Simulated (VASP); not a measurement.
# Li (a cell with a defect) in VASP: notebook

The runs below take Li (a cell with a defect) through single point, with PBE+D3(BJ).

All numbers are computed with VASP 6.6.1; they aren't measurements. Logs are shortened: lines on timing, memory, paths and dates and some standing lists are left out, and cuts for length are marked.

### Step 1. The cell of the first run

The cell holds a defect, 17 atoms: a = 6.980 Å, b = 6.980 Å, c = 6.980 Å, α = 90.00°, β = 90.00°, γ = 90.00°.

### Step 2. Single point, PBE+D3(BJ)

Input file INCAR:

```
PREC     = Accurate       # precision mode
ENCUT    = 520            # plane-wave cutoff, eV
EDIFF    = 1E-6           # SCF threshold, eV
ISMEAR   = 0              # smearing method
SIGMA    = 0.05           # smearing width, eV
LREAL    = Auto         
LASPH    = True           # aspherical terms in the spheres
NELM     = 60             # most SCF steps
ALGO     = Normal         # electronic algorithm
ISIF     = 2              # what is computed and relaxed
LWAVE    = False          # write WAVECAR
LCHARG   = False          # write CHGCAR
GGA      = PE             # functional
IVDW     = 12             # dispersion correction
NBANDS   = 40             # bands
```

Input file KPOINTS:

```
regular mesh
0
Gamma
  3 3 3
```

Input file POSCAR:

```
Li
1.0
    6.9800000000      0.0000000000      0.0000000000
    0.0000000000      6.9800000000      0.0000000000
    0.0000000000      0.0000000000      6.9800000000
Li
17
Direct
   -0.0577049096     -0.1188742693     -0.0676275352
    0.4837203441     -0.0089006305      0.0128128105
   -0.0169936908      0.4956158945      0.0080134511
    0.0062335830      0.0224235743      0.5213274113
    0.3072013068      0.3564240873      0.2816486565
    0.5289847812      0.5296014874     -0.0065909353
    0.4584595206      0.0314286713      0.4898082964
    0.7355793159      0.2372950700      0.2521725892
   -0.0183114860      0.4901051005      0.5208274967
    0.2409819843      0.7474328749      0.2729679967
    0.2511232012      0.2565103785      0.7786274218
    0.5365689469      0.4738569226      0.5436179226
    0.7453460556      0.7608149753      0.2745892697
    0.7501754070      0.2219795795      0.7871221208
    0.2579000133      0.7329553137      0.7380271391
    0.6946636594      0.7792585699      0.6930562930
    0.0976816671      0.1120017301      0.1400552050
```

Potentials or basis: VASP PAW PBE potentials, release 64 (Li_sv).

Started as:

```console
$ cat potpaw_PBE.64/Li_sv/POTCAR > POTCAR
$ mpirun -np 1 vasp_std > vasp.out
```

OUTCAR:

```text
PREC = Accurate
   ENCUT = 520
   EDIFF = 1E-6
   ISMEAR = 0
   LREAL = Auto
   LASPH = True
   NELM = 60
   ISIF = 2
   GGA = PE
   IVDW = 12
 IVDW          = 12

 ion  position               nearest neighbor table
   1  0.942  0.881  0.932-  17 2.42  16 2.51
   2  0.484  0.991  0.013-
   3  0.983  0.496  0.008-
   4  0.006  0.022  0.521-
   5  0.307  0.356  0.282-  17 2.45  12 2.56
   6  0.529  0.530  0.993-
   7  0.458  0.031  0.490-
   8  0.736  0.237  0.252-
   9  0.982  0.490  0.521-
  10  0.241  0.747  0.273-
  11  0.251  0.257  0.779-
  12  0.537  0.474  0.544-   5 2.56
  13  0.745  0.761  0.275-
  14  0.750  0.222  0.787-
  15  0.258  0.733  0.738-
  16  0.695  0.779  0.693-   1 2.51
  17  0.098  0.112  0.140-   1 2.42   5 2.45

  LATTYP: Found a simple cubic cell.
 ALAT       =     6.9800000000

  Lattice vectors:

 A1 = (   6.9800000000,   0.0000000000,   0.0000000000)
 A2 = (   0.0000000000,   6.9800000000,   0.0000000000)
 A3 = (   0.0000000000,   0.0000000000,   6.9800000000)

Analysis of symmetry for initial positions (statically):
=====================================================================
 Subroutine PRICEL returns:
 Original cell was already a primitive cell.

 Routine SETGRP: Setting up the symmetry group for a
 simple cubic supercell.

 Subroutine GETGRP returns: Found  1 space group operations
 (whereof  1 operations were pure point group operations)
 out of a pool of 48 trial point group operations.

The static configuration has the point symmetry C_1 .

Analysis of symmetry for dynamics (positions and initial velocities):
=====================================================================
 Subroutine PRICEL returns:
 Original cell was already a primitive cell.

 Routine SETGRP: Setting up the symmetry group for a
 simple cubic supercell.

 Subroutine GETGRP returns: Found  1 space group operations
 (whereof  1 operations were pure point group operations)
 out of a pool of 48 trial point group operations.

The dynamic configuration has the point symmetry C_1 .

 Subroutine INISYM returns: Found  1 space group operations
 (whereof  1 operations are pure point group operations),
 and found     1 'primitive' translations

[... 113 lines left out ...]
   EDIFF  = 0.1E-05   stopping-criterion for ELM
   LREAL  =      T    real-space projection
   EDIFFG = 0.1E-04   stopping-criterion for IOM
   NSW    =      0    number of steps for IOM
   IBRION =     -1    ionic relax: 0-MD 1-quasi-New 2-CG
   NFREE  =      0    steps in history (QN), initial steepest desc. (CG)
   ISIF   =      2    stress and relaxation
   ISYM   =      2    0-nonsym 1-usesym 2-fastsym
   POTIM  = 0.5000    time-step for ionic-motion
   TEBEG  =    0.0;   TEEND  =   0.0 temperature during run
   PSTRESS=    0.0 pullay stress
   NELECT =      51.0000    total number of electrons
   NUPDOWN=      -1.0000    fix difference up-down
   EMIN   =  10.00;   EMAX   =-10.00  energy-range for DOS
   EFERMI =   0.00;   METHOD = LEGACY
   ISMEAR =     0;   SIGMA  =   0.05  broadening in eV -4-tet -1-fermi 0-gaus
   EFERMI_NEDOS =   21; number of points for ismear=-14 and -15
   IALGO  =     38    algorithm
   IMIX   =      4    mixing-type and parameters
     AMIX     =   0.40;   BMIX     =  1.00
     AMIX_MAG =   1.60;   BMIX_MAG =  1.00
  volume/ion in A,a.u.               =      20.00       134.99
  Fermi-wavevector in a.u.,A,eV,Ry     =   0.869780  1.643646 10.293044  0.756517
  Thomas-Fermi vector in A             =   1.988651
   LORBIT       =      0    0 simple, 1 ext, 2 COOP (PROOUT), +10 PAW based schemes
   GGA     = PE    functional components
   LHFCALC =     F    Hartree Fock is set to
   AEXX    =    0.0000 exact exchange contribution
   IVDW    =    12    specifies the selected vdW correction
   LEPSILON=     F    determine dielectric tensor
   LRPA    =     F    only Hartree local field effects (RPA)
 non-spin polarized calculation
 Gauss-broadening in eV      SIGMA  =   0.05
  energy-cutoff  :      520.00
  volume of cell :      340.07
 maximum number of plane-waves:      9180
 NGX is ok and might be reduce to    54

 number of electron      50.9999993 magnetization

 Free energy of the ion-electron system (eV)
  ---------------------------------------------------
  ext. energy  EPLUGINS =         0.00000000
  ---------------------------------------------------
  free energy    TOTEN  =       -31.76492079 eV

  energy without entropy =      -31.75959825  energy(sigma->0) =      -31.76225952

 E-fermi :   0.6180     XC(G=0):  -7.0717

 val. band max:        0.5836610882   @ k =  -0.3333   0.0000   0.3333
 cond. band min:       0.6527012436   @ k =   0.0000   0.0000   0.0000
 fundamental gap:      0.0690401554
 Fermi energy:         0.6180242962

 k-point     1 :       0.0000    0.0000    0.0000
  band No.  band energies     occupation
      1     -45.9977      2.00000
      2     -45.9680      2.00000
      3     -45.9432      2.00000
      4     -45.9385      2.00000
      5     -45.9106      2.00000
      6     -45.9084      2.00000
[... 549 lines left out ...]
     36       3.7032      0.00000
     37       3.8222      0.00000
 [bands above 37 left out]

------------------------ aborting loop because EDIFF is reached ----------------------------------------

 Edisp (eV)   -2.91897

 E8    (eV) :    -1.2178

  FORCE on cell =-STRESS in cart. coord.  units (eV):
  Direction    XX          YY          ZZ          XY          YZ          ZX
  --------------------------------------------------------------------------------------
  -------------------------------------------------------------------------------------
  Total      -2.92912    -1.78245    -2.87856     0.31856     0.37367     0.47356
  in kB     -13.80010    -8.39775   -13.56189     1.50086     1.76048     2.23108
  external pressure =      -11.92 kB  Pullay stress =        0.00 kB

 VOLUME and BASIS-vectors are now :
 -----------------------------------------------------------------------------
  energy-cutoff  :      520.00
  volume of cell :      340.07
      direct lattice vectors                 reciprocal lattice vectors
     6.980000000  0.000000000  0.000000000     0.143266476  0.000000000  0.000000000
     0.000000000  6.980000000  0.000000000     0.000000000  0.143266476  0.000000000
     0.000000000  0.000000000  6.980000000     0.000000000  0.000000000  0.143266476

 POSITION                                       TOTAL-FORCE (eV/Angst)
 -----------------------------------------------------------------------------------
      6.57722      6.15026      6.50796         0.001853     -0.008351     -0.009358
      3.37637      6.91787      0.08943        -0.014265      0.006426      0.005137
      6.86138      3.45940      0.05593        -0.004947      0.011402     -0.000804
      0.04351      0.15652      3.63887         0.004572      0.004770     -0.003998
      2.14427      2.48784      1.96591         0.004781     -0.001283     -0.005974
      3.69231      3.69662      6.93400         0.003173      0.006543      0.001170
[... 9 lines left out ...]
      4.84875      5.43922      4.83753        -0.003243     -0.008405     -0.002467
      0.68182      0.78177      0.97759         0.007891     -0.002890      0.001386
 -----------------------------------------------------------------------------------
    total drift:                                0.007110     -0.006809      0.004694

  FREE ENERGIE OF THE ION-ELECTRON SYSTEM (eV)
  ---------------------------------------------------
  free  energy   TOTEN  =       -34.6838876814 eV

  energy  without entropy=      -34.6785651399  energy(sigma->0) =      -34.68122641
```

OSZICAR:

```text
N       E                     dE             d eps       ncg     rms          rms(c)
DAV:   1     0.300645218946E+03    0.30065E+03   -0.22757E+04  1144   0.127E+03
DAV:   2     0.485533980737E+02   -0.25209E+03   -0.23707E+03  1128   0.343E+02
DAV:   3    -0.149514359757E+02   -0.63505E+02   -0.61826E+02  2064   0.847E+01
DAV:   4    -0.289598917768E+02   -0.14008E+02   -0.13847E+02  1944   0.656E+01
DAV:   5    -0.318073626674E+02   -0.28475E+01   -0.28467E+01  2120   0.189E+01    0.141E+00
DAV:   6    -0.317800715437E+02    0.27291E-01   -0.61234E-01  1744   0.446E+00    0.734E-01
DAV:   7    -0.317634962663E+02    0.16575E-01   -0.97665E-02  1824   0.129E+00    0.178E-01
DAV:   8    -0.317648574303E+02   -0.13612E-02   -0.22394E-02  1792   0.606E-01    0.131E-01
DAV:   9    -0.317649259952E+02   -0.68565E-04   -0.16379E-03  1800   0.174E-01    0.803E-02
DAV:  10    -0.317649203003E+02    0.56949E-05   -0.25205E-04  1640   0.107E-01    0.128E-02
DAV:  11    -0.317649247390E+02   -0.44387E-05   -0.11815E-04  1728   0.610E-02    0.786E-03
DAV:  12    -0.317649252470E+02   -0.50802E-06   -0.14075E-05  1768   0.181E-02    0.702E-03
DAV:  13    -0.317649217170E+02    0.35300E-05   -0.65013E-07   920   0.104E-02    0.265E-03
DAV:  14    -0.317649201250E+02    0.15920E-05   -0.56074E-07   912   0.777E-03    0.163E-03
DAV:  15    -0.317649207937E+02   -0.66873E-06   -0.30019E-06  1096   0.617E-03
   1 F= -.34683888E+02 E0= -.34681226E+02  d E =-.532254E-02
```

stdout:

```text
POSCAR found type information on POSCAR Li
 POSCAR found :  1 types and      17 ions
 scaLAPACK will be used
 LDA part: xc-table for (Slater+PW92), standard interpolation
 POSCAR, INCAR and KPOINTS ok, starting setup
 FFT: planning ... GRIDC
 FFT: planning ... GRID_SOFT
 FFT: planning ... GRID
 WAVECAR not read
 entering main loop
```

It took 12 min on 1 thread of AMD EPYC, shared host; peak memory 0.37 GiB.

Results:

```yaml
Free_energy: -34.6839 eV
Largest_force: 0.016 eV/Å
Band_gap_on_the_k_mesh: zero (an odd number of electrons rules out a gap without spin polarisation)
Dispersion_energy_per_atom: -0.172 eV
```

Forces on the atoms (eV/Å):
```
Li   0.002 -0.008 -0.009
Li  -0.014  0.006  0.005
Li  -0.005  0.011 -0.001
Li   0.005  0.005 -0.004
Li   0.005 -0.001 -0.006
Li   0.003  0.007  0.001
Li   0.002 -0.001  0.007
Li   0.002 -0.004  0.000
Li  -0.001 -0.003 -0.003
Li   0.000 -0.001  0.001
Li  -0.003 -0.005  0.003
Li  -0.002  0.006  0.000
Li  -0.001  0.001  0.002
Li  -0.001  0.001  0.009
Li   0.004 -0.003 -0.004
Li  -0.003 -0.008 -0.002
Li   0.008 -0.003  0.001
```

Caveat: the cutoff is under 1.25 times the usual one of these potentials, so pressure, stress and relaxed cells hold a basis-set (Pulay) error.

### Step 3. Single point, PBE+D3(BJ)

Input file INCAR:

```
PREC = Accurate
ENCUT = 520
EDIFF = 1E-6
ISMEAR = 0
SIGMA = 0.05
LREAL = Auto
LASPH = True
NELM = 80
ALGO = Normal
ISIF = 2
LWAVE = False
LCHARG = False
GGA = PE
IVDW = 12
NBANDS = 40
```

KPOINTS is that of step 2.

Input file POSCAR:

```
Li
1.0
    6.9800000000      0.0000000000      0.0000000000
    0.0000000000      6.9800000000      0.0000000000
    0.0000000000      0.0000000000      6.9800000000
Li
17
Direct
    0.0062521490     -0.0353975645      0.0202826648
    0.4515213467      0.0004220630      0.0330477077
   -0.0561240688      0.5561219198     -0.1020181948
   -0.0101236390     -0.0069128940      0.4762193410
    0.3341485673      0.2585300860      0.3652939828
    0.4797462751      0.4911452722     -0.0140123209
    0.5199204871     -0.0437265043      0.4740608883
    0.7298843840      0.2470256447      0.2319179083
   -0.0222008596      0.4872799427      0.5005159026
    0.2454512894      0.7051352436      0.2590904011
    0.2400386819      0.2240951289      0.7474017192
    0.5461694842      0.5185859599      0.5469249284
    0.7441200573      0.7110186246      0.2274936963
    0.7417780802      0.2214792264      0.7633779370
    0.2502534384      0.7541640401      0.7288027221
    0.7101673352      0.8119196275      0.7723349570
    0.0988468481      0.3283467049      0.1178381089
```

Potentials or basis: VASP PAW PBE potentials, release 64 (Li_sv).

Started as:

```console
$ cat potpaw_PBE.64/Li_sv/POTCAR > POTCAR
$ mpirun -np 1 vasp_std > vasp.out
```

It took 11 min on 1 thread of AMD EPYC, shared host; peak memory 0.37 GiB.

Results (log left out):

* Free energy: -34.6789 eV
* Largest force: 0.017 eV/Å
* Band gap on the k mesh: zero (an odd number of electrons rules out a gap without spin polarisation)
* Dispersion energy per atom: -0.172 eV

Forces on the atoms (eV/Å):
```
Li   0.004  0.006  0.004
Li  -0.001  0.003  0.000
Li  -0.001  0.002 -0.006
Li  -0.003 -0.002  0.005
Li  -0.003 -0.011  0.005
Li   0.000  0.000  0.001
Li   0.003  0.003 -0.003
Li  -0.001 -0.005  0.001
Li   0.002  0.007  0.000
Li   0.002 -0.006  0.002
Li   0.001 -0.004  0.000
Li  -0.002 -0.005 -0.002
Li   0.001 -0.006 -0.004
Li   0.000 -0.003  0.001
Li   0.004  0.006  0.000
Li   0.001  0.002  0.004
Li  -0.008  0.013 -0.008
```

Levels at points of the mesh, in eV from the Fermi level:
| k point | band 21 | band 22 | band 23 | band 24 | band 25 | band 26 | band 27 | band 28 | band 29 | band 30 |
| --- | --- | --- | --- | --- | --- | --- | --- | --- | --- | --- |
| (0.00, 0.00, 0.00) | -1.24 | -1.20 | -1.18 | -1.16 | 0.05 | 0.12 | 0.30 | 0.33 | 0.39 | 0.44 |

Caveat: the cutoff is under 1.25 times the usual one of these potentials, so pressure, stress and relaxed cells hold a basis-set (Pulay) error.

(Continued in part 2 of 2.)

The gap in the log of VASP goes by the Fermi energy; the results here count the filled bands.